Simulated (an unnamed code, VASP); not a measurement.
**One calculation of Si2C, two programs**

INCAR

```
SYSTEM = Si2C
ALGO = Normal
EDIFF = 1E-6
EDIFFG = -0.04
ENCUT = 600
GGA = PE
IBRION = 2
ISIF = 3
ISMEAR = 0
LASPH = .True.
LCHARG = .False.
LREAL = .False.
LWAVE = .False.
NELM = 100
NSW = 90
PREC = Accurate
SIGMA = 0.1
```

Contents of KPOINTS:

```
k-points
0
Gamma
  6 6 4
  0 0 0
```

The input POSCAR:

```
Si2C
1.0
    4.7379708900      0.0000000000      0.0000000000
   -2.3689854500      4.1032031600      0.0000000000
    0.0000000000      0.0000000000      4.4448845600
Si C
4 2
Direct
    0.0000000000      0.0000000000      0.0000000000
    0.3333333300      0.0000000000      0.5000000000
    0.0000000000      0.3333333300      0.5000000000
    0.6666666700      0.6666666700      0.5000000000
    0.6666666700      0.3333333300      0.0000000000
    0.3333333300      0.6666666700      0.0000000000
```

Input for the unnamed code:

```yaml
crystal:
  lattice:
    - [4.73797089, 0.0, 0.0]
    - [-2.36898545, 4.10320316, 0.0]
    - [0.0, 0.0, 4.44488456]
  atoms:
    - { symbol: Si, position: [0.0, 0.0, 0.0] }
    - { symbol: Si, position: [0.33333333, 0.0, 0.5] }
    - { symbol: Si, position: [0.0, 0.33333333, 0.5] }
    - { symbol: Si, position: [0.66666667, 0.66666667, 0.5] }
    - { symbol: C, position: [0.66666667, 0.33333333, 0.0] }
    - { symbol: C, position: [0.33333333, 0.66666667, 0.0] }
basis:
  ecutwfc: 420
kpoints:
  mp_grid: { grid: [6, 6, 4] }
hamiltonian:
  xc: pbe
scf:
  occupations: { method: gaussian, width: 0.1 }
  lower_state_search: "off"
output:
  forces: true
  stress: true
  eigenvalues: true
relax:
  adjacent_minimum: "off"
  f_tol: 0.04
  max_steps: 70
  cell: { stress_tol: 0.4 }
```

Alike in both runs: task relaxation of cell and atoms; functional PBE; k mesh 6 × 6 × 4; occupations gaussian, width 0.1 eV; no spin polarisation.

|  | VASP | unnamed code |
| --- | --- | --- |
| version | VASP 6.6.1 | unnamed code |
| potentials or method | VASP PAW PBE potentials, release 64 (Si, C), cutoff 600 eV | scalar-relativistic, plane waves, PAW |
| valence electrons in the cell | 24 | 24 |

```tsv
	VASP	unnamed code	unnamed code less VASP
gap on the k mesh at the Fermi level, each at its own relaxed structure (eV)	none	none	-
relaxed volume (Å³/atom)	11.37	11.40	+0.026
relaxed cell length with the largest relative difference (Å)	4.462	4.471	+0.0088
```

A gap of «none» marks a metal or a gap that the smearing closes.

Noted on VASP's run: the volume moved by over 15 %.

Time and hardware:

- unnamed code: 45 s of wall time on 1 thread of an Intel Xeon at 2.5 GHz (Skylake/Cascade Lake), started by `dft run input.yaml --threads 1 --pin off --max-ram 2560MiB --backend cpu --events-out ev --progress --plain --runs-dir out`.

Each run was timed once on a host shared with other jobs, which can slow it. The unnamed code's time covers its whole relaxation, of 7 steps. The unnamed code was a development build.
